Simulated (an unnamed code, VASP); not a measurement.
**Two plane-wave programs on Cd3TeO2**

```
CELL_PARAMETERS angstrom
6.32596 0.00000 0.00000
-3.16298 5.47844 0.00000
0.00000 0.00000 3.18980
ATOMIC_POSITIONS crystal
Cd 0.00000 0.50000 0.50000
Cd 0.50000 0.00000 0.50000
Cd 0.50000 0.50000 0.50000
Te 0.00000 0.00000 0.00000
O 0.66667 0.33333 0.00000
O 0.33333 0.66667 0.00000
```

Change from the starting cell: species swapped into the PrB2Ru3 type (P6/mmm, No. 191).

Alike in both runs: task relaxation of cell and atoms; functional PBE; k mesh 6 × 6 × 12; occupations gaussian, width 0.1 eV; no spin polarisation.

|  | VASP | unnamed code |
| --- | --- | --- |
| version | VASP 6.6.1 | unnamed code |
| potentials or method | VASP PAW PBE potentials, release 64 (Cd, Te, O) | scalar-relativistic, plane waves, PAW |
| plane-wave cutoff (eV) | 600 | 420 |
| valence electrons in the cell | 54 | 88 |

```csv
,VASP,unnamed code,unnamed code less VASP
"gap on the k mesh at the Fermi level, each at its own relaxed structure (eV)",none,none,-
relaxed volume (Å³/atom),18.48,18.38,-0.103
relaxed length of the cell vector where the two differ most in proportion (Å),3.148,3.142,-0.0062
```

A gap of «none» marks a metal or a gap that the smearing closes. VASP's potentials hold 54 valence electrons a cell and the unnamed code's 88, so a difference there can come from the potentials and not from the codes.

Neither program's run includes spin-orbit coupling.

Cost of the runs:

- unnamed code: 47 s of wall time on 1 thread of an AMD EPYC 9R45 (Zen 5), started by `dft run input.yaml --threads 1 --pin off --max-ram 2560MiB --backend cpu --events-out ev --progress --plain --runs-dir out`.

Each time is that of a single run on a host shared with other jobs, which can slow it. The unnamed code's time covers its whole relaxation, of 7 steps. The unnamed code was a development build.
